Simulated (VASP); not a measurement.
Input of a VASP 6.6.1 run:

INCAR

```
ALGO = Normal ; EDIFF = 1E-6
ENCUT = 520 ; GGA = PE
ISIF = 2 ; ISMEAR = 0
ISPIN = 2 ; KPAR = 4
LASPH = True ; LCHARG = True
LMAXMIX = 6 ; LORBIT = 11
LREAL = False ; LVHAR = True
LWAVE = False ; MAGMOM = 0 0 7.48 7.48 0 0
NBANDS = 49 ; NELM = 150
PREC = Accurate ; SIGMA = 0.1
```

The input KPOINTS:

```
k-points
0
Gamma
  8 8 6
```

The input POSCAR:

```
GdYF
1.0
    4.4909350976      0.0000000000      0.0000000000
    0.0000000000      4.4909350976      0.0000000000
    0.0000000000      0.0000000000      7.7334719884
Y Gd F
2 2 2
Direct
    0.0000000000      0.0000000000      0.7500000000
    0.0000000000      0.0000000000      0.2500000000
    0.5000000000      0.5000000000      0.0000000000
    0.5000000000      0.5000000000      0.5000000000
    0.5000000000      0.0000000000      0.5000000000
    0.0000000000      0.5000000000      0.0000000000
```

Potentials or basis: VASP PAW PBE potentials, release 64 (Y_sv, Gd, F).

Launch:

```bash
$ cat potpaw_PBE.64/Y_sv/POTCAR potpaw_PBE.64/Gd/POTCAR potpaw_PBE.64/F/POTCAR > POTCAR
$ mpirun -np 4 vasp_std > vasp.out
```

(1) Estimate the pressure.

(2) Predict the net moment.

Results:

(1) 0.1 GPa.

(2) 15.48 μB per cell.

Time and hardware: the PBE single point behind this (6 atoms in its input) took 7.8 min (wall time) on 4 MPI ranks of AMD EPYC 9R45 (Zen 5). The host was shared with other jobs.
